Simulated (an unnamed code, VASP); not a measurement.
## MgSnO2 in VASP and in the unnamed code

The input INCAR:

```
ALGO = Normal ; EDIFF = 1E-6
ENCUT = 520 ; GGA = PE
ISIF = 2 ; ISMEAR = 0
LASPH = T ; LCHARG = F
LREAL = F ; LWAVE = F
NBANDS = 38 ; NELM = 80
PREC = Accurate ; SIGMA = 0.1
```

Contents of KPOINTS:

```
k-points
0
Gamma
  4 4 2
```

POSCAR

```
MgSnO2
1.0
    3.9610772663      0.0000000000      0.0000000000
    0.0000000000      3.9610772663      0.0000000000
    0.0000000000      0.0000000000      9.3029575043
Mg Sn O
2 2 4
Direct
    0.0000000000      0.5000000000      0.4830507461
    0.5000000000      0.0000000000      0.5169492539
    0.0000000000      0.5000000000      0.1216728009
    0.5000000000      0.0000000000      0.8783271991
    0.5000000000      0.5000000000      0.5000000000
    0.0000000000      0.0000000000      0.5000000000
    0.5000000000      0.5000000000      0.0000000000
    0.0000000000      0.0000000000      0.0000000000
```

Input for the unnamed code:

```yaml
crystal:
  lattice:
    - [3.9610772663, 0.0, 0.0]
    - [0.0, 3.9610772663, 0.0]
    - [0.0, 0.0, 9.3029575043]
  atoms:
    - { symbol: Mg, position: [0.0, 0.5, 0.4830507461] }
    - { symbol: Mg, position: [0.5, 0.0, 0.5169492539] }
    - { symbol: Sn, position: [0.0, 0.5, 0.1216728009] }
    - { symbol: Sn, position: [0.5, 0.0, 0.8783271991] }
    - { symbol: O, position: [0.5, 0.5, 0.5] }
    - { symbol: O, position: [0.0, 0.0, 0.5] }
    - { symbol: O, position: [0.5, 0.5, 0.0] }
    - { symbol: O, position: [0.0, 0.0, 0.0] }
basis:
  ecutwfc: 420
kpoints:
  mp_grid: { grid: [4, 4, 2] }
hamiltonian:
  xc: pbe
scf:
  occupations: { method: gaussian, width: 0.1 }
  lower_state_search: "off"
output:
  forces: true
  stress: true
  eigenvalues: true
```

Alike in both runs: task single point; functional PBE; k mesh 4 × 4 × 2; occupations gaussian, width 0.1 eV; no spin polarisation.

|  | VASP | unnamed code |
| --- | --- | --- |
| version | VASP 6.6.1 | unnamed code |
| potentials or method | VASP PAW PBE potentials, release 64 (Mg, Sn_d, O) | scalar-relativistic, plane waves, PAW |
| plane-wave cutoff (eV) | 520 | 420 |
| valence electrons in the cell | 56 | 72 |

VASP gave:

```
gap on the k mesh at the Fermi level (eV) : 1.85
least direct gap on the mesh (eV)         : 1.85
pressure (GPa)                            : 0.0
rms of the force components (eV/Å)        : 0.021
```

**Question.** Estimate the unnamed code's values.

**Answer.** gap on the k mesh at the Fermi level (eV): 1.88; least direct gap on the mesh (eV): 1.88; pressure (GPa): 0.0; rms of the force components (eV/Å): 0.001.

Atom by atom the forces differ by 0.022 eV/Å (rms over components). VASP's potentials hold 56 valence electrons a cell and the unnamed code's 72, so a difference there can come from the potentials and not from the codes.

Run times:

|  | VASP | unnamed code |
| --- | --- | --- |
| wall time | not given | 7.7 s |
| run on | 1 core | 1 thread |
| processor | Intel Xeon 8259CL | Intel Xeon at 2.7 GHz |
| launch command | `mpirun -np 1 vasp_std > vasp.out` | `dft run input.yaml --threads 1 --pin off --max-ram 2560MiB --backend cpu --events-out ev --progress --plain --runs-dir out` |

Each run was timed once on a host shared with other jobs, which can slow it. A run may also have computed things that aren't shown. The unnamed code was a development build. These times show the scale of the cost.
